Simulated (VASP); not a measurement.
Crystal: Al4VN5.

```
CELL_PARAMETERS angstrom
1.89512 1.89512 3.79024
-1.89512 -1.89512 3.79024
5.68536 -3.79024 1.89512
ATOMIC_POSITIONS crystal
N 0.95105 0.74945 0.60029
N 0.85078 0.24722 0.79867
N 0.36066 0.75242 0.79642
N 0.75360 0.73750 0.00002
N 0.15730 0.74743 0.19916
N 0.05490 0.24790 0.39840
N 0.54976 0.74982 0.40825
N 0.45135 0.25166 0.59592
N 0.24624 0.25451 0.00062
N 0.64052 0.24328 0.20467
Al 0.10271 0.49471 0.80325
Al 0.59115 0.00221 0.80173
Al 0.99824 0.00846 0.00023
Al 0.40042 0.99943 0.20398
Al 0.29483 0.50505 0.40435
Al 0.80175 0.99852 0.39879
Al 0.49804 0.49908 0.00186
Al 0.90794 0.49479 0.19772
V 0.19698 0.99444 0.60704
V 0.69521 0.50487 0.60110
```

* Program: VASP 6.6.1
* Task: relaxation of cell and atoms
* Functional: PBE
* Potentials or basis: VASP PAW PBE potentials, release 64 (N, Al, V_sv)
* Cutoff: 600 eV
* k mesh: 3 × 3 × 2, shifted
* Occupations: gaussian, width 0.1 eV
* Spin: no spin polarisation

At the start: pressure 95.4 GPa; volume 6.81 Å³/atom.

Problem. How do energy, volume and symmetry change on relaxing?

Solution. Over 36 steps the energy falls by 486.4 meV/atom and the volume is 8.54 Å³/atom (+25.5 %); space group P1 (No. 1, to 0.1 Å) before, C2/m (No. 12, to 0.1 Å).

The path:
```
step  energy change (eV)  largest force (eV/Å)  pressure (GPa)  volume (Å³)
   1              0.0000                5.3798           95.44       136.13
   2              1.9685                1.4843          -42.81       232.61
   3             -9.3350                0.9549           -3.99       173.37
   4             -9.3785                0.9084           -0.82       171.19
   5             -9.3828                0.8875            0.53       170.30
   6             -9.4839                0.5323           -1.40       171.46
   7             -9.4954                0.3343           -1.00       171.18
   8             -9.5122                0.1147            0.50       170.19
   9             -9.5123                0.0928            0.65       170.09
  10             -9.5156                0.1251           -0.17       170.62
  11             -9.5156                0.1269           -0.20       170.64
  12             -9.5178                0.1883           -0.14       170.61
  13             -9.5231                0.4160            0.04       170.51
  14             -9.5217                0.7190            0.49       170.31
  15             -9.5250                0.5548            0.18       170.44
  16             -9.5252                0.5599            0.18       170.44
  17             -9.5259                0.5747            0.19       170.44
  18             -9.5272                0.6035            0.24       170.42
  19             -9.5299                0.6554            0.28       170.40
  20             -9.5348                0.7267            0.41       170.35
  21             -9.5386                0.7376            0.69       170.26
  22             -9.5424                0.7455            0.74       170.25
  23             -9.5489                0.8441            0.88       170.24
  24             -9.5580                0.8214            0.81       170.28
  25             -9.5836                0.7549            0.62       170.40
  26             -9.6256                0.6280            0.29       170.64
  27             -9.6699                0.4474           -0.34       171.11
  28             -9.6722                0.4333           -0.50       171.25
  29             -9.6863                0.3565           -0.37       171.16
  30             -9.7134                0.1952            0.06       170.89
  31             -9.6974                0.4631            1.07       170.35
  32             -9.7186                0.2220            0.36       170.71
  33             -9.7240                0.1500            0.08       170.87
  34             -9.7266                0.0834           -0.27       171.08
  35             -9.7276                0.0546           -0.05       170.93
  36             -9.7279                0.0359            0.17       170.78
```

Final structure:
```
N Al V
1.0
     2.03136    2.03158    4.05921
    -2.03168   -2.03178    4.05949
     6.19257   -4.16141    2.02952
N Al V
10 8 2
Direct
  0.95063 0.74885 0.60113
  0.84239 0.24894 0.81756
  0.34622 0.74875 0.80975
  0.75073 0.74919 0.99985
  0.14910 0.74960 0.20237
  0.05829 0.24946 0.38466
  0.55419 0.74934 0.39249
  0.45072 0.24879 0.60109
  0.25136 0.24918 0.99897
  0.64871 0.24944 0.20331
  0.10618 0.50633 0.80415
  0.59202 0.99101 0.80398
  0.00057 0.99889 0.00335
  0.40230 0.99954 0.19879
  0.30837 0.50696 0.39817
  0.79437 0.99154 0.39819
  0.49742 0.49943 0.00327
  0.89884 0.49992 0.19904
  0.16930 0.03062 0.60104
  0.73172 0.46697 0.60130
```

Caveat: the k points lie up to 0.47 Å⁻¹ apart in the final cell, too coarse for converged energies and pressures of a metal; the volume moved by over 15 % at a fixed basis, so the end points are rough; the run has no spin polarisation.

The PBE cell relaxation behind this (20 atoms in its input) took 62 min of wall time on one MPI rank of AMD EPYC 7R13 (Zen 3). Launch command: `mpirun -np 1 vasp_std > vasp.out`. The host was shared with other jobs, which can slow a run.
